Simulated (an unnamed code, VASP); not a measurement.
Two plane-wave programs on Ba

The input INCAR:

```
  PREC = Accurate
  ENCUT = 600
  EDIFF = 1E-6
  ISMEAR = -1
  SIGMA = 0.05
  LREAL = False
  LASPH = True
  NELM = 100
  ALGO = Normal
  ISIF = 3
  LWAVE = False
  LCHARG = False
  GGA = PS
  IVDW = 12
  IBRION = 2
  NSW = 80
  EDIFFG = -0.01
```

The input KPOINTS:

```
regular mesh
0
Gamma
  7 7 7
```

Contents of POSCAR:

```
Ba
1.0
    3.9177200000      0.0000000000      0.0000000000
    0.0000000000      3.9177200000      0.0000000000
    0.0000000000      0.0000000000      3.9177200000
Ba
1
Direct
    0.0000000000      0.0000000000      0.0000000000
```

Input for the unnamed code:

```yaml
crystal:
  lattice:
    - [3.91772, 0.0, 0.0]
    - [0.0, 3.91772, 0.0]
    - [0.0, 0.0, 3.91772]
  atoms:
    - { symbol: Ba, position: [0.0, 0.0, 0.0] }
kpoints:
  mp_grid:
    grid: [7, 7, 7]
hamiltonian:
  xc: pbesol
  dispersion: d3bj
scf:
  occupations:
    method: fermi_dirac
    width: 0.05
relax:
  cell: {}
```

Alike in both runs: task relaxation of cell and atoms; functional PBEsol; dispersion D3(BJ); k mesh 7 × 7 × 7; occupations fermi-dirac, width 0.05 eV; no spin polarisation.

|  | VASP | unnamed code |
| --- | --- | --- |
| version | VASP 6.6.1 | unnamed code |
| potentials or method | VASP PAW PBE potentials, release 64 (Ba_sv) | plane waves, PAW |
| plane-wave cutoff (eV) | 600 | 420 |
| valence electrons in the cell | 10 | 10 |

```csv
,VASP,unnamed code,unnamed code less VASP
relaxed volume (Å³/atom),50.51,48.05,-2.464
relaxed cell length with the largest relative difference (Å),3.697,3.635,-0.0611
```

VASP's potentials were made for PBE, not for PBEsol.

Neither program's run includes spin-orbit coupling. Noted on VASP's run: the volume moved by over 15 %.
